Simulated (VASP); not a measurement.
# SrVO3 (Pm-3m) in VASP: further runs

SrVO3 is run at these levels: PBEsol; tasks: single point, relaxation of cell and atoms.

All numbers are computed with VASP 6.6.1; they aren't measurements. Logs are shortened: lines on timing, memory, paths and dates and some standing lists are left out, and cuts for length are marked.

## Step 1: The cell of the first run

It takes space group Pm-3m (No. 221, cubic). The conventional cell has a = 3.812 Å, b = 3.812 Å, c = 3.812 Å, α = 90.00°, β = 90.00°, γ = 90.00°. O (site symmetry 4/mmm) has 2 V at 1.91 Å within 2.5 Å. Within 2.5 Å of V (site symmetry m-3m) lie 6 O at 1.91 Å. Sr (site symmetry m-3m) has 12 O at 2.70 Å and 8 V at 3.30 Å within 3.6 Å.

## Step 2: Single point, PBEsol

INCAR

```
PREC = Accurate ; ENCUT = 600
EDIFF = 1E-6 ; ISMEAR = -1
SIGMA = 0.1 ; LREAL = F
LASPH = T ; NELM = 120
ALGO = Normal ; ISIF = 2
LWAVE = F ; LCHARG = F
GGA = PS ; NBANDS = 28
GGA_COMPAT = F
```

KPOINTS

```
regular mesh
0
Gamma
  5 5 5
```

POSCAR

```
SrVO3
1.0
    3.8122876914      0.0000000000      0.0000000000
    0.0000000000      3.8122876914      0.0000000000
    0.0000000000      0.0000000000      3.8122876914
O V Sr
3 1 1
Direct
    0.5000000000      0.5000000000      0.0000000000
    0.0000000000      0.5000000000      0.5000000000
    0.5000000000      0.0000000000      0.5000000000
    0.5000000000      0.5000000000      0.5000000000
    0.0000000000      0.0000000000      0.0000000000
```

Potentials or basis: VASP PAW PBE potentials, release 64 (O, V_sv, Sr_sv).

On the command line:

```
$ cat potpaw_PBE.64/O/POTCAR potpaw_PBE.64/V_sv/POTCAR potpaw_PBE.64/Sr_sv/POTCAR > POTCAR
$ mpirun -np 1 vasp_std > vasp.out
```

OUTCAR:

```text
PREC = Accurate
   ENCUT = 600
   EDIFF = 1E-6
   ISMEAR = -1
   LREAL = F
   LASPH = T
   NELM = 120
   ISIF = 2
   GGA = PS

 ion  position               nearest neighbor table
   1  0.500  0.500  0.000-   4 1.91   4 1.91   5 2.70   5 2.70   5 2.70   5 2.70
   2  0.000  0.500  0.500-   4 1.91   4 1.91   5 2.70   5 2.70   5 2.70   5 2.70
   3  0.500  0.000  0.500-   4 1.91   4 1.91   5 2.70   5 2.70   5 2.70   5 2.70
   4  0.500  0.500  0.500-   1 1.91   2 1.91   3 1.91   1 1.91   3 1.91   2 1.91   5 3.30   5 3.30
                             5 3.30   5 3.30   5 3.30   5 3.30   5 3.30   5 3.30
   5  0.000  0.000  0.000-   1 2.70   2 2.70   3 2.70   2 2.70   3 2.70   1 2.70   2 2.70   2 2.70
                             1 2.70   3 2.70   3 2.70   1 2.70   4 3.30   4 3.30   4 3.30   4 3.30

  LATTYP: Found a simple cubic cell.
 ALAT       =     3.8122876914

  Lattice vectors:

 A1 = (   3.8122876914,   0.0000000000,   0.0000000000)
 A2 = (   0.0000000000,   3.8122876914,   0.0000000000)
 A3 = (   0.0000000000,   0.0000000000,   3.8122876914)

Analysis of symmetry for initial positions (statically):
=====================================================================
 Subroutine PRICEL returns:
 Original cell was already a primitive cell.

 Routine SETGRP: Setting up the symmetry group for a
 simple cubic supercell.

 Subroutine GETGRP returns: Found 48 space group operations
 (whereof 48 operations were pure point group operations)
 out of a pool of 48 trial point group operations.

The static configuration has the point symmetry O_h .

Analysis of symmetry for dynamics (positions and initial velocities):
=====================================================================
 Subroutine PRICEL returns:
 Original cell was already a primitive cell.

 Routine SETGRP: Setting up the symmetry group for a
 simple cubic supercell.

 Subroutine GETGRP returns: Found 48 space group operations
 (whereof 48 operations were pure point group operations)
 out of a pool of 48 trial point group operations.

The dynamic configuration has the point symmetry O_h .

 Subroutine INISYM returns: Found 48 space group operations
 (whereof 48 operations are pure point group operations),
 and found     1 'primitive' translations

----------------------------------------------------------------------------------------

                                     Primitive cell

  volume of cell :      55.4060

  direct lattice vectors                    reciprocal lattice vectors
     3.812287691  0.000000000  0.000000000     0.262309689  0.000000000  0.000000000
     0.000000000  3.812287691  0.000000000     0.000000000  0.262309689  0.000000000
     0.000000000  0.000000000  3.812287691     0.000000000  0.000000000  0.262309689

  length of vectors
     3.812287691  3.812287691  3.812287691     0.262309689  0.262309689  0.262309689

  position of ions in fractional coordinates (direct lattice)
     0.500000000  0.500000000  0.000000000
     0.000000000  0.500000000  0.500000000
     0.500000000  0.000000000  0.500000000
     0.500000000  0.500000000  0.500000000
     0.000000000  0.000000000  0.000000000

  ion indices of the primitive-cell ions
   primitive index   ion index
                 1           1
                 2           2
                 3           3
                 4           4
                 5           5

----------------------------------------------------------------------------------------

 KPOINTS: regular mesh

Automatic generation of k-mesh.
 Grid dimensions read from file:
 generate k-points for:    5    5    5

 Generating k-lattice:

  Cartesian coordinates                     Fractional coordinates (reciprocal lattice)
     0.052461938  0.000000000  0.000000000     0.200000000  0.000000000  0.000000000
     0.000000000  0.052461938  0.000000000     0.000000000  0.200000000  0.000000000
     0.000000000  0.000000000  0.052461938     0.000000000  0.000000000  0.200000000

  Length of vectors
     0.052461938  0.052461938  0.052461938

  Shift w.r.t. Gamma in fractional coordinates (k-lattice)
     0.000000000  0.000000000  0.000000000

 Subroutine IBZKPT returns following result:
 ===========================================

 Found     10 irreducible k-points:

 Following reciprocal coordinates:
            Coordinates               Weight
  0.000000  0.000000  0.000000      1.000000
  0.200000  0.000000  0.000000      6.000000
  0.400000  0.000000  0.000000      6.000000
  0.200000  0.200000  0.000000     12.000000
  0.400000  0.200000  0.000000     24.000000
  0.400000  0.400000  0.000000     12.000000
  0.200000  0.200000  0.200000      8.000000
  0.400000  0.200000  0.200000     24.000000
  0.400000  0.400000  0.200000     24.000000
  0.400000  0.400000  0.400000      8.000000
   k-points           NKPTS =     10   k-points in BZ     NKDIM =     10   number of bands    NBANDS=     28
   number of dos      NEDOS =    301   number of ions     NIONS =      5
   total plane-waves  NPLWV =  27000
   dimension x,y,z NGX =    30 NGY =   30 NGZ =   30
   dimension x,y,z NGXF=    60 NGYF=   60 NGZF=   60
   ions per type =               3   1   1
   NGX,Y,Z   is equivalent  to a cutoff of  13.08, 13.08, 13.08 a.u.
   NGXF,Y,Z  is equivalent  to a cutoff of  26.16, 26.16, 26.16 a.u.
 SYSTEM =  unknown system
   PREC   = accura    normal or accurate (medium, high low for compatibility)
   ISTART =      0    job   : 0-new  1-cont  2-samecut
   ICHARG =      2    charge: 1-file 2-atom 10-const
   ISPIN  =      1    spin polarized calculation?
   LNONCOLLINEAR =      F non collinear calculations
   LSORBIT =      F    spin-orbit coupling
   LASPH  =      T    aspherical Exc in radial PAW
   ENCUT  =  600.0 eV  44.10 Ry    6.64 a.u.   7.61  7.61  7.61*2*pi/ulx,y,z
   NELM   =    120;   NELMIN=  2; NELMDL= -5     # of ELM steps
   EDIFF  = 0.1E-05   stopping-criterion for ELM
   LREAL  =      F    real-space projection
   EDIFFG = 0.1E-04   stopping-criterion for IOM
   NSW    =      0    number of steps for IOM
   IBRION =     -1    ionic relax: 0-MD 1-quasi-New 2-CG
   NFREE  =      0    steps in history (QN), initial steepest desc. (CG)
   ISIF   =      2    stress and relaxation
   ISYM   =      2    0-nonsym 1-usesym 2-fastsym
   POTIM  = 0.5000    time-step for ionic-motion
   TEBEG  =    0.0;   TEEND  =   0.0 temperature during run
   PSTRESS=    0.0 pullay stress
   NELECT =      41.0000    total number of electrons
   NUPDOWN=      -1.0000    fix difference up-down
   EMIN   =  10.00;   EMAX   =-10.00  energy-range for DOS
   EFERMI =   0.00;   METHOD = LEGACY
   ISMEAR =    -1;   SIGMA  =   0.10  broadening in eV -4-tet -1-fermi 0-gaus
   EFERMI_NEDOS =   21; number of points for ismear=-14 and -15
   IALGO  =     38    algorithm
   IMIX   =      4    mixing-type and parameters
     AMIX     =   0.40;   BMIX     =  1.00
     AMIX_MAG =   1.60;   BMIX_MAG =  1.00
  volume/ion in A,a.u.               =      11.08        74.78
  Fermi-wavevector in a.u.,A,eV,Ry     =   1.480757  2.798225 29.832694  2.192641
  Thomas-Fermi vector in A             =   2.594752
   LORBIT       =      0    0 simple, 1 ext, 2 COOP (PROOUT), +10 PAW based schemes
   GGA     = PS    functional components
   LHFCALC =     F    Hartree Fock is set to
   AEXX    =    0.0000 exact exchange contribution
   IVDW    =     0    specifies the selected vdW correction
   LEPSILON=     F    determine dielectric tensor
   LRPA    =     F    only Hartree local field effects (RPA)
 non-spin polarized calculation
  energy-cutoff  :      600.00
  volume of cell :       55.41
 maximum number of plane-waves:      1863
   NGX = 15   NGY = 15   NGZ = 15

 number of electron      41.0000015 magnetization

 Free energy of the ion-electron system (eV)
  ---------------------------------------------------
  ext. energy  EPLUGINS =         0.00000000
  ---------------------------------------------------
  free energy    TOTEN  =       -41.37018722 eV

  energy without entropy =      -41.28944790  energy(sigma->0) =      -41.32981756

 E-fermi :   6.3737     XC(G=0): -11.9663

 val. band max:        6.3446628610   @ k =   0.2000   0.2000   0.0000
 cond. band min:       6.5430964039   @ k =   0.2000   0.2000   0.2000
 fundamental gap:      0.1984335429
 Fermi energy:         6.3736713672

 k-point     1 :       0.0000    0.0000    0.0000
  band No.  band energies     occupation
      1     -59.1871      2.00000
      2     -33.1538      2.00000
      3     -33.1538      2.00000
      4     -33.1538      2.00000
      5     -27.9960      2.00000
      6     -13.4372      2.00000
[... 20 lines left out ...]
     27       9.8140      0.00000
     28      11.1313      0.00000

 k-point     2 :       0.2000    0.0000    0.0000
  band No.  band energies     occupation
      1     -59.1868      2.00000
      2     -33.1680      2.00000
      3     -33.1531      2.00000
      4     -33.1531      2.00000
      5     -27.9829      2.00000
      6     -13.4657      2.00000
[... 20 lines left out ...]
     27      10.5351      0.00000
     28      12.0646      0.00000

 k-point     3 :       0.4000    0.0000    0.0000
  band No.  band energies     occupation
      1     -59.1863      2.00000
      2     -33.1908      2.00000
      3     -33.1520      2.00000
      4     -33.1520      2.00000
      5     -27.9615      2.00000
      6     -13.6135      2.00000
[... 20 lines left out ...]
     27      11.8702      0.00000
     28      12.7119      0.00000

 k-point     4 :       0.2000    0.2000    0.0000
  band No.  band energies     occupation
      1     -59.1865      2.00000
      2     -33.1675      2.00000
      3     -33.1668      2.00000
      4     -33.1524      2.00000
      5     -27.9712      2.00000
      6     -13.3958      2.00000
[... 20 lines left out ...]
     27      11.1964      0.00000
     28      12.4788      0.00000

 k-point     5 :       0.4000    0.2000    0.0000
  band No.  band energies     occupation
      1     -59.1860      2.00000
      2     -33.1897      2.00000
      3     -33.1658      2.00000
      4     -33.1514      2.00000
      5     -27.9521      2.00000
      6     -13.4007      2.00000
[... 20 lines left out ...]
     27      12.5505      0.00000
     28      13.2594      0.00000

 k-point     6 :       0.4000    0.4000    0.0000
  band No.  band energies     occupation
      1     -59.1855      2.00000
      2     -33.1880      2.00000
      3     -33.1878      2.00000
      4     -33.1503      2.00000
      5     -27.9368      2.00000
      6     -12.9628      2.00000
[... 20 lines left out ...]
     27      12.9626      0.00000
     28      14.1806      0.00000

 k-point     7 :       0.2000    0.2000    0.2000
  band No.  band energies     occupation
      1     -59.1862      2.00000
      2     -33.1669      2.00000
      3     -33.1661      2.00000
      4     -33.1661      2.00000
      5     -27.9603      2.00000
      6     -13.2828      2.00000
[... 20 lines left out ...]
     27      11.5451      0.00000
     28      12.4000      0.00000

 k-point     8 :       0.4000    0.2000    0.2000
  band No.  band energies     occupation
      1     -59.1857      2.00000
      2     -33.1887      2.00000
      3     -33.1652      2.00000
      4     -33.1649      2.00000
      5     -27.9428      2.00000
      6     -13.1906      2.00000
[... 20 lines left out ...]
     27      12.4988      0.00000
     28      13.1004      0.00000

 k-point     9 :       0.4000    0.4000    0.2000
  band No.  band energies     occupation
      1     -59.1852      2.00000
      2     -33.1872      2.00000
      3     -33.1870      2.00000
      4     -33.1639      2.00000
      5     -27.9275      2.00000
      6     -12.7580      2.00000
[... 20 lines left out ...]
     27      12.9141      0.00000
     28      13.1104      0.00000

 k-point    10 :       0.4000    0.4000    0.4000
  band No.  band energies     occupation
      1     -59.1847      2.00000
      2     -33.1859      2.00000
      3     -33.1857      2.00000
      4     -33.1857      2.00000
      5     -27.9126      2.00000
      6     -12.3381      2.00000
[... 20 lines left out ...]
     27      12.1680      0.00000
     28      12.1680      0.00000

------------------------ aborting loop because EDIFF is reached ----------------------------------------

  FORCE on cell =-STRESS in cart. coord.  units (eV):
  Direction    XX          YY          ZZ          XY          YZ          ZX
  --------------------------------------------------------------------------------------
  -------------------------------------------------------------------------------------
  Total        0.2413529      0.2413529      0.2413529     -0.0000000     -0.0000000      0.0000000
  in kB        6.9792080      6.9792080      6.9792080     -0.0000000     -0.0000000      0.0000000
  external PRESSURE =       6.9792080 kB  Pullay stress =       0.0000000 kB

 VOLUME and BASIS-vectors are now :
 -----------------------------------------------------------------------------
  energy-cutoff  :      600.00
  volume of cell :       55.41
      direct lattice vectors                 reciprocal lattice vectors
     3.812287691  0.000000000  0.000000000     0.262309689  0.000000000  0.000000000
     0.000000000  3.812287691  0.000000000     0.000000000  0.262309689  0.000000000
     0.000000000  0.000000000  3.812287691     0.000000000  0.000000000  0.262309689

 POSITION                                       TOTAL-FORCE (eV/Angst)
 -----------------------------------------------------------------------------------
      1.90614      1.90614      0.00000         0.000000      0.000000      0.000000
      0.00000      1.90614      1.90614         0.000000      0.000000      0.000000
      1.90614      0.00000      1.90614         0.000000      0.000000      0.000000
      1.90614      1.90614      1.90614         0.000000      0.000000      0.000000
      0.00000      0.00000      0.00000         0.000000      0.000000      0.000000
 -----------------------------------------------------------------------------------
    total drift:                                0.000000      0.000000     -0.000000

  FREE ENERGIE OF THE ION-ELECTRON SYSTEM (eV)
  ---------------------------------------------------
  free  energy   TOTEN  =       -41.3701872214 eV

  energy  without entropy=      -41.2894478982  energy(sigma->0) =      -41.32981756
```

Wall time 43 s (1 thread of Intel Xeon 8259CL, shared host); peak memory 0.18 GiB.

Results:

```yaml
Free_energy: -41.3702 eV
Pressure: 0.7 GPa
Band_gap_on_the_k_mesh: zero (an odd number of electrons rules out a gap without spin polarisation)
```

Caveat: the PAW data sets were made with another functional, which shifts forces and pressure a little; an odd number of electrons without spin polarisation forces a metal; a magnetic or distorted state may lie lower; the run has no spin polarisation; semilocal functionals often make such compounds metallic where correlation or magnetic order opens a gap, which also shifts bond lengths. With open d or f shells a metallic result of PBEsol can be an artefact of self-interaction; +U or a hybrid may open a gap.

## Step 3: Single point, PBEsol

INCAR is that of step 2.

KPOINTS

```
Automatic mesh
0
Gamma
  5 5 5
```

POSCAR: that of step 2 with these lines changed.

```diff
@@ -2,5 +2,5 @@
 1.0
-    3.8122876914      0.0000000000      0.0000000000
-    0.0000000000      3.8122876914      0.0000000000
-    0.0000000000      0.0000000000      3.8122876914
+    3.8122877264      0.0000000000      0.0000000000
+    0.0000000000      3.8122877264      0.0000000000
+    0.0000000000      0.0000000000      3.8122877264
 O V Sr
```

Potentials or basis: VASP PAW PBE potentials, release 64 (O, V_sv, Sr_sv).

On the command line:

```
$ cat potpaw_PBE.64/O/POTCAR potpaw_PBE.64/V_sv/POTCAR potpaw_PBE.64/Sr_sv/POTCAR > POTCAR
$ mpirun -np 1 vasp_std > vasp.out
```

Run time: 40 s. Hardware: 1 thread of Intel Xeon 8259CL, shared host; peak memory 0.18 GiB.

It converged, with:

| Item | Value |
| --- | --- |
| Free energy | -41.3702 eV |
| Pressure | 0.7 GPa |
| Band gap on the k mesh | zero (an odd number of electrons rules out a gap without spin polarisation) |

Levels at points of the mesh, in eV from the Fermi level:
```tsv
k point	band 17	band 18	band 19	band 20	band 21	band 22	band 23	band 24
(0.00, 0.00, 0.00)	-3.32	-2.42	-2.42	-2.42	-0.99	-0.99	-0.99	1.39
```

Caveat: the PAW data sets were made with another functional, which shifts forces and pressure a little; an odd number of electrons without spin polarisation forces a metal; a magnetic or distorted state may lie lower; the run has no spin polarisation; semilocal functionals often make such compounds metallic where correlation or magnetic order opens a gap, which also shifts bond lengths. With open d or f shells a metallic result of PBEsol can be an artefact of self-interaction; +U or a hybrid may open a gap.

(Part 1 of 3 ends here.)

The gap in the log of VASP goes by the Fermi energy; the results here count the filled bands.